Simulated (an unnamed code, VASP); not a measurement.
# Fe in VASP and in the unnamed code

The input INCAR:

```
PREC     = Accurate       # precision mode
ENCUT    = 600            # plane-wave cutoff, eV
EDIFF    = 1E-7           # SCF threshold, eV
ISMEAR   = -1             # smearing method
SIGMA    = 0.05           # smearing width, eV
LREAL    = False          # projectors in reciprocal space
LASPH    = True           # aspherical terms in the spheres
NELM     = 150            # most SCF steps
ALGO     = Normal         # electronic algorithm
ISIF     = 3              # what is computed and relaxed
LWAVE    = False          # write WAVECAR
LCHARG   = False          # write CHGCAR
ISPIN    = 2              # spin polarisation
MAGMOM   = 2.5            # initial moments
LORBIT   = 11             # projections on sites
LMAXMIX  = 4              # l up to which the mixer works
IBRION   = 2              # ionic algorithm
NSW      = 80             # ionic steps
EDIFFG   = -0.01          # ionic threshold
```

KPOINTS

```
Automatic mesh
0
Gamma
  15 15 15
```

File POSCAR:

```
Fe
1.0
   -1.4332500000      1.4332500000      1.4332500000
    1.4332500000     -1.4332500000      1.4332500000
    1.4332500000      1.4332500000     -1.4332500000
Fe
1
Direct
    0.0000000000      0.0000000000      0.0000000000
```

Input for the unnamed code:

```yaml
crystal:
  lattice:
    - [-1.43325, 1.43325, 1.43325]
    - [1.43325, -1.43325, 1.43325]
    - [1.43325, 1.43325, -1.43325]
  atoms:
    - { symbol: Fe, position: [0.0, 0.0, 0.0], spin: 2.5 }
hamiltonian:
  xc: lda
  pseudopotentials:
    kind: paw
    paw:
      Fe: "pseudopotentials/Fe.paw"
basis:
  ecutwfc: 420
  fft_grid_basis: typed
kpoints:
  mp_grid: { grid: [15, 15, 15], shift: [0, 0, 0] }
magnetization:
  spin_polarized: true
scf:
  occupations: { method: fermi_dirac, width: 0.05 }
relax:
  max_steps: 60
  f_tol: 0.01
  cell: {}
```

Alike in both runs: task relaxation of cell and atoms; functional LDA; k mesh 15 × 15 × 15; occupations fermi-dirac, width 0.05 eV; collinear spin.

|  | VASP | unnamed code |
| --- | --- | --- |
| version | VASP 6.6.1 | unnamed code |
| potentials or method | VASP PAW LDA potentials, release 64 (Fe), cutoff 600 eV | plane waves (420 eV) with PAW, scalar-relativistic |
| valence electrons in the cell | 8 | 16 |

```tsv
	VASP	unnamed code	unnamed code less VASP
net moment per atom (μB)	1.93	1.97	+0.046
size of the moment on the site where the two differ most (μB)	1.89	1.97	+0.081
relaxed volume (Å³/atom)	10.34	10.39	+0.045
relaxed cell length with the largest relative difference (Å)	2.377	2.381	+0.0035
```

LDA's correlation is that of Perdew and Zunger in VASP and of Perdew and Wang (1992) in the unnamed code. Site moments also hang on the region over which each program counts them. VASP's potentials hold 8 valence electrons a cell and the unnamed code's 16, so a difference there can come from the potentials and not from the codes.
